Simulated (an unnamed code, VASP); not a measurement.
**AgCl: VASP beside the unnamed code**

File INCAR:

```
SYSTEM = AgCl
PREC = Accurate
ENCUT = 600
EDIFF = 1E-7
ISMEAR = -1
SIGMA = 0.05
LREAL = .FALSE.
LASPH = .TRUE.
NELM = 60
ALGO = Normal
ISIF = 3
LWAVE = .FALSE.
LCHARG = .FALSE.
GGA = PS
IBRION = 2
NSW = 60
EDIFFG = -0.01
```

Contents of KPOINTS:

```
Automatic mesh
0
G
  8 8 8
  0 0 0
```

The input POSCAR:

```
AgCl
1.0
    0.0000000000      2.7350000000      2.7350000000
    2.7350000000      0.0000000000      2.7350000000
    2.7350000000      2.7350000000      0.0000000000
Ag Cl
1 1
Direct
    0.0000000000      0.0000000000      0.0000000000
    0.5000000000      0.5000000000      0.5000000000
```

File input.yaml:

```yaml
crystal:
  lattice:
    - [0.0, 2.735, 2.735]
    - [2.735, 0.0, 2.735]
    - [2.735, 2.735, 0.0]
  atoms:
    - { symbol: Ag, position: [0.0, 0.0, 0.0] }
    - { symbol: Cl, position: [0.5, 0.5, 0.5] }
hamiltonian:
  xc: pbesol
  pseudopotentials: { kind: paw }
kpoints:
  mp_grid: { grid: [8, 8, 8] }
scf:
  occupations: { method: fermi_dirac, width: 0.05 }
output:
  forces: true
  stress: true
  eigenvalues: true
relax:
  f_tol: 0.01
  max_steps: 40
  cell: { stress_tol: 0.05 }
```

Alike in both runs: task relaxation of cell and atoms; functional PBEsol; k mesh 8 × 8 × 8; occupations fermi-dirac, width 0.05 eV; no spin polarisation.

```csv
,VASP,unnamed code
version,VASP 6.6.1,unnamed code
potentials or method,"VASP PAW PBE potentials, release 64 (Ag, Cl)",unnamed-code PAW
plane-wave cutoff (eV),600,420
valence electrons in the cell,18,26
```

|  | VASP | unnamed code | unnamed code less VASP |
| --- | --- | --- | --- |
| gap on the k mesh at the Fermi level, each at its own relaxed structure (eV) | 0.72 | 0.72 | +0.002 |
| relaxed volume (Å³/atom) | 20.18 | 20.21 | +0.029 |
| relaxed length of the cell vector where the two differ most in proportion (Å) | 3.850 | 3.852 | +0.0018 |

VASP's potentials were made for PBE, not for PBEsol. VASP's potentials hold 18 valence electrons a cell and the unnamed code's 26, so a difference there can come from the potentials and not from the codes.

Noted on the unnamed code's run: the plane-wave basis is chosen anew once the cell has moved, so the energies of steps on either side of that aren't comparable.

How long it took:

|  | VASP | unnamed code |
| --- | --- | --- |
| wall time | not given | 7.3 s |
| run on | 1 core | 1 thread |
| processor | Intel Xeon Platinum 8488C (Sapphire Rapids) | Intel Xeon at 2.3 GHz |
| launch command | `mpirun -np 1 vasp_std > vasp.out` | `dft run input.yaml --threads 1 --pin off --max-ram 3584MiB --backend cpu --events-out ev --progress --plain --runs-dir out` |

Each time is that of a single run on a shared host, so it is rough. The unnamed code's time covers its whole relaxation, of 4 steps. The unnamed code was a development build. These times show the scale of the cost.
